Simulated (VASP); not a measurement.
A run of VASP 6.6.1 is set up as follows.

Contents of INCAR:

```
PREC = Accurate
ENCUT = 520
EDIFF = 1E-6
ISMEAR = -1
SIGMA = 0.05
LREAL = Auto
LASPH = True
NELM = 80
ALGO = Normal
ISIF = 2
LWAVE = False
LCHARG = True
GGA = PE
IVDW = 12
LELF = True
LVHAR = True
ISYM = 0
NBANDS = 74
```

KPOINTS

```
Automatic mesh
0
Gamma
  1 1 1
  0.25 0.25 0.25
```

The input POSCAR:

```
NaLi3S2
1.0
    7.4298500000      0.0771240000      0.0832730000
    0.0771240000      7.6507920000      0.0452550000
    0.0832730000      0.0452550000      7.3555290000
Li S Na
12 8 4
Direct
    0.0527667078      0.7523178895      0.3180804279
    0.2548713113      0.9388864198      0.5410362458
    0.4240808733      0.0602346530      0.9044610652
    0.5869163884      0.7430750218      0.3511264590
    0.1221471691      0.3689074373      0.8649530894
    0.3017129532      0.3250203043      0.5387238176
    0.4428387383      0.6194364422      0.6386726085
    0.3368824192      0.3193766138      0.1782397162
    0.5703142879      0.0499533985      0.3543259196
    0.9162950709      0.4268880898      0.4593896020
    0.6655986611      0.2238298929      0.6335082332
    0.0559497378      0.1143759845      0.2599727106
    0.1007772281      0.6385484993      0.6390654521
    0.3174817311      0.9412882387      0.2059664702
    0.5389927914      0.9024694943      0.6472728469
    0.0322056527      0.1629003976      0.6036926890
    0.0423125808      0.4302757694      0.1542430700
    0.4710854861      0.3526420874      0.8651583701
    0.8198875521      0.8988797907      0.1615441526
    0.5713378534      0.3887212780      0.3785105601
    0.8750255029      0.8987266600      0.7564201197
    0.1776003760      0.7163190691      0.9714848061
    0.6859468928      0.6095566379      0.0165723850
    0.7506384497      0.2419246217      0.0652038467
```

Potentials or basis: VASP PAW PBE potentials, release 64 (Li_sv, S, Na_pv).

Launch:

```bash
$ cat potpaw_PBE.64/Li_sv/POTCAR potpaw_PBE.64/S/POTCAR potpaw_PBE.64/Na_pv/POTCAR > POTCAR
$ mpirun -np 1 vasp_std > vasp.out
```

Question: What does it give for the largest force?

Answer: 0.884 eV/Å.

Question: Estimate the dispersion energy per atom.

Answer: -0.254 eV.

Forces in eV/Å, atoms in the order of the input:
```
Li   0.055 -0.295  0.267
Li  -0.414 -0.203 -0.014
Li  -0.125 -0.407  0.108
Li   0.030  0.015 -0.044
Li   0.124 -0.121 -0.867
Li  -0.380  0.194  0.497
Li  -0.375 -0.603  0.269
Li   0.234  0.079 -0.444
Li   0.197  0.192 -0.204
Li   0.196  0.058  0.023
Li   0.109 -0.106  0.215
Li  -0.308 -0.090  0.217
S    0.142 -0.143 -0.643
S    0.159  0.062 -0.051
S    0.347  0.149  0.031
S   -0.036  0.459  0.132
S   -0.177 -0.033  0.362
S    0.002  0.487 -0.044
S   -0.217  0.195  0.046
S    0.073  0.452 -0.073
Na   0.009 -0.187  0.119
Na   0.166  0.099  0.164
Na   0.060 -0.032 -0.142
Na   0.129 -0.218  0.076
```

Caveat: the k points lie up to 0.85 Å⁻¹ apart, too coarse for converged energies, forces and pressures; the atoms stand as in a frame of molecular dynamics.

The PBE+D3(BJ) single point behind this (24 atoms in its input) took 48 s of wall time on one MPI rank of Intel Xeon 6975P-C (Granite Rapids). The host was shared with other jobs, which can slow a run.
